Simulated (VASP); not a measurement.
Wanted: the native input for a VASP 6.6.1 run.

```
Task                   : single point
Functional             : PBE
Potentials or basis    : VASP PAW PBE potentials, release 64 (Si, F)
Cutoff                 : 600 eV
k mesh                 : 6 × 6 × 6
Occupations            : gaussian, width 0.1 eV
Spin                   : collinear spin, ferromagnetic start
Starting moments       : [0.0, 1.0] μB
Dipole correction      : no
Further INCAR settings : ALGO = Normal; EDIFF = 1e-06; NBANDS = 16
```

The structure of SiF lies in POSCAR:

```
SiF
1.0
    3.2928852300      0.0000000000      0.0000000000
    0.0000000000      3.2928852300      0.0000000000
    0.0000000000      0.0000000000      3.2928852300
Si F
1 1
Direct
    0.5000000000      0.5000000000      0.5000000000
    0.0000000000      0.0000000000      0.0000000000
```

One way to write it, as run:

INCAR

```
SYSTEM = SiF
PREC     = Accurate       ! precision mode
ENCUT    = 600            ! plane-wave cutoff, eV
EDIFF    = 1E-6           ! SCF threshold, eV
ISMEAR   = 0              ! smearing method
SIGMA    = 0.1            ! smearing width, eV
LREAL    = .FALSE.        ! projectors in reciprocal space
LASPH    = .TRUE.         ! aspherical terms in the spheres
NELM     = 200            ! most SCF steps
ALGO     = Normal         ! electronic algorithm
ISIF     = 2              ! what is computed and relaxed
LWAVE    = .FALSE.        ! write WAVECAR
LCHARG   = .FALSE.        ! write CHGCAR
ISPIN    = 2              ! spin polarisation
MAGMOM   = 0 1            ! initial moments
LORBIT   = 11             ! projections on sites
GGA      = PE             ! functional
NBANDS   = 16             ! bands
GGA_COMPAT= .FALSE.
```

KPOINTS

```
regular mesh
0
G
  6 6 6
  0 0 0
```

Potentials or basis: VASP PAW PBE potentials, release 64 (Si, F).

The run is started by

```bash
$ cat potpaw_PBE.64/Si/POTCAR potpaw_PBE.64/F/POTCAR > POTCAR
$ mpirun -np 1 vasp_std > vasp.out
```

It gave:

```json
{"Pressure": "-10.5 GPa", "Net moment": "0.00 μB per cell", "Valence electrons inside the program's atomic spheres": "Si 1.40; F 5.97"}
```

It took 44 s on 1 thread of AMD EPYC 7R13 (shared host), peak memory 0.14 GiB.
